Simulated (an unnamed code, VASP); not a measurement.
# One calculation of ZrO2, two programs

```
CELL_PARAMETERS angstrom
3.66802 0.00000 0.00000
0.00000 3.66802 0.00000
0.00000 0.00000 5.17700
ATOMIC_POSITIONS crystal
Zr 0.00000 0.00000 0.00000
Zr 0.50000 0.50000 0.50000
O 0.00000 0.50000 0.20300
O 0.00000 0.50000 0.70300
O 0.50000 0.00000 0.29700
O 0.50000 0.00000 0.79700
```

Change from the starting cell: equal xx and yy strain of +2 %.

Alike in both runs: task single point; functional PBEsol; k mesh 6 × 6 × 4; occupations fermi-dirac, width 0.01 eV; no spin polarisation.

|  | VASP | unnamed code |
| --- | --- | --- |
| version | VASP 6.6.1 | unnamed code |
| potentials or method | VASP PAW PBE potentials, release 64 (Zr_sv, O), cutoff 600 eV | all-electron LAPW, scalar-relativistic |

The unnamed code gave:

| Property | Result |
| --- | --- |
| gap on the k mesh at the Fermi level (eV) | 3.62 |
| pressure (GPa) | -11.0 |
| traceless stress, the component that is largest in VASP (GPa) | 5.62 |
| rms of the force components (eV/Å) | 0.081 |

Question: Which values does VASP return?

Answer: gap on the k mesh at the Fermi level (eV): 3.61; pressure (GPa): -10.8; traceless stress, the component that is largest in VASP (GPa): 5.54; rms of the force components (eV/Å): 0.071.

VASP's potentials were made for PBE, not for PBEsol. Atom by atom the forces differ by 0.010 eV/Å (rms over components). The unnamed code ran all-electron here, and VASP with PAW potentials.

Run times:

|  | VASP | unnamed code |
| --- | --- | --- |
| wall time | not given | 18 s |
| run on | 1 core | 2 threads |
| processor | Intel Xeon 8259CL | Intel Xeon 6975P-C (Granite Rapids) |
| launch command | `mpirun -np 1 vasp_std > vasp.out` | `dft run input.yaml --threads 2 --pin off --max-ram 8192MiB --backend cpu --events-out ev --progress --plain --runs-dir out` |

Each time is that of a single run on a host shared with other jobs, which can slow it. A run may also have computed things that aren't shown. The unnamed code was a development build.
